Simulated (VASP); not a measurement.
A run of VASP 6.6.1:

The input POSCAR:

```
KVF3
1.0
    8.2620000000      0.0000000000      0.0000000000
    0.0000000000      4.1310000000      0.0000000000
    0.0000000000      0.0000000000      4.1310000000
K V F
2 2 6
Direct
    0.0000000000      0.0000000000      0.0000000000
    0.5000000000      0.0000000000      0.0000000000
    0.2500000000      0.5000000000      0.5000000000
    0.7500000000      0.5000000000      0.5000000000
    0.2500000000      0.5000000000      0.0000000000
    0.0000000000      0.5000000000      0.5000000000
    0.2500000000      0.0000000000      0.5000000000
    0.7500000000      0.5000000000      0.0000000000
    0.5000000000      0.5000000000      0.5000000000
    0.7500000000      0.0000000000      0.5000000000
```

File INCAR.step1:

```
SYSTEM = KVF3
PREC = Accurate
ENCUT = 520
ISMEAR = -1
SIGMA = 0.05
LREAL = .FALSE.
LASPH = .TRUE.
NELM = 150
LMAXMIX = 4
LDAU = .TRUE.
LDAUTYPE = 2
LDAUL = -1 2 -1
LDAUU = 0 1 0
LDAUJ = 0 0 0
NBANDS = 54
GGA = PE
ALGO = Normal
EDIFF = 1E-4
LWAVE = .TRUE.
LCHARG = .FALSE.
```

Contents of INCAR.step2:

```
SYSTEM = KVF3
PREC = Accurate
ENCUT = 520
EDIFF = 1E-6
ISMEAR = -1
SIGMA = 0.05
LREAL = .FALSE.
LASPH = .TRUE.
NELM = 150
ALGO = Normal
ISIF = 2
LWAVE = .FALSE.
LCHARG = .FALSE.
LMAXMIX = 4
LDAU = .TRUE.
LDAUTYPE = 2
LDAUL = -1 2 -1
LDAUU = 0 1 0
LDAUJ = 0 0 0
LDAUPRINT = 1
METAGGA = R2SCAN
LMIXTAU = .TRUE.
NBANDS = 54
ISTART = 1
```

KPOINTS

```
regular mesh
0
G
  4 7 7
  0 0 0
```

Potentials or basis: VASP PAW PBE potentials, release 64 (K_sv, V_sv, F).

Command:

```console
$ cat potpaw_PBE.64/K_sv/POTCAR potpaw_PBE.64/V_sv/POTCAR potpaw_PBE.64/F/POTCAR > POTCAR
$ cp INCAR.step1 INCAR
$ mpirun -np 1 vasp_std > vasp.out
$ cp INCAR.step2 INCAR
$ mpirun -np 1 vasp_std > vasp.out
```

Hardware: 1 thread of Oxide Virtual Turin-like Processor, on a shared host.

Task: Estimate the wall time of this run.

Result: Run time: 7 min on 1 thread of Oxide Virtual Turin-like Processor, on a shared host, peak memory 0.35 GiB. Counts: k points 30.
